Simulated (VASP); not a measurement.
Wanted: the native input for a VASP 6.6.1 run.

```yaml
Task: single point
Functional: PBEsol
Dispersion: D3(BJ)
Potentials_or_basis: VASP PAW PBE potentials, release 64 (Al, O)
Cutoff: 600 eV
k_mesh: 7 × 7 × 7
Occupations: gaussian, width 0.05 eV
Spin: no spin polarisation
Dipole_correction: no
Further_INCAR_settings: ALGO = Normal; EDIFF = 1e-06; NBANDS = 20
```

The structure of Al2O3 lies in POSCAR:

```
Al2O3
1.0
    1.4808317600      0.8549585067      5.7667140000
   -1.4808317600      0.8549585067      5.7667140000
    0.0000000000     -1.7099180000      5.7667140000
Al O
2 3
Direct
    0.8070610000      0.8070610000      0.8070610000
    0.3067400000      0.3067400000      0.3067400000
    0.9718270000      0.9718270000      0.9718270000
    0.4178760000      0.4178760000      0.4178760000
    0.1934950000      0.1934950000      0.1934950000
```

These files were run (other wordings do the same):

INCAR

```
PREC = Accurate
ENCUT = 600
EDIFF = 1E-6
ISMEAR = 0
SIGMA = 0.05
LREAL = False
LASPH = True
NELM = 120
ALGO = Normal
ISIF = 2
LWAVE = False
LCHARG = True
GGA = PS
IVDW = 12
LELF = True
LVHAR = True
NBANDS = 20
GGA_COMPAT = False
```

KPOINTS

```
regular mesh
0
Gamma
  7 7 7
```

Potentials or basis: VASP PAW PBE potentials, release 64 (Al, O).

Run with:

```console
$ cat potpaw_PBE.64/Al/POTCAR potpaw_PBE.64/O/POTCAR > POTCAR
$ mpirun -np 1 vasp_std > vasp.out
```

Results of the run:

```yaml
Pressure: 6.2 GPa
Largest_force: 0.202 eV/Å
Band_gap_on_the_k_mesh: 4.47 eV
Dispersion_energy_per_atom: -0.189 eV
```

Caveat: the cell stands under pressure; the PAW data sets were made with another functional, which shifts forces and pressure a little; an odd mesh through Γ misses points on the zone boundary, where band edges can lie.

Run time: 3.5 min on 1 thread of AMD EPYC 7R43 64-Core Processor (Zen 3), on a shared host, peak memory 0.29 GiB.
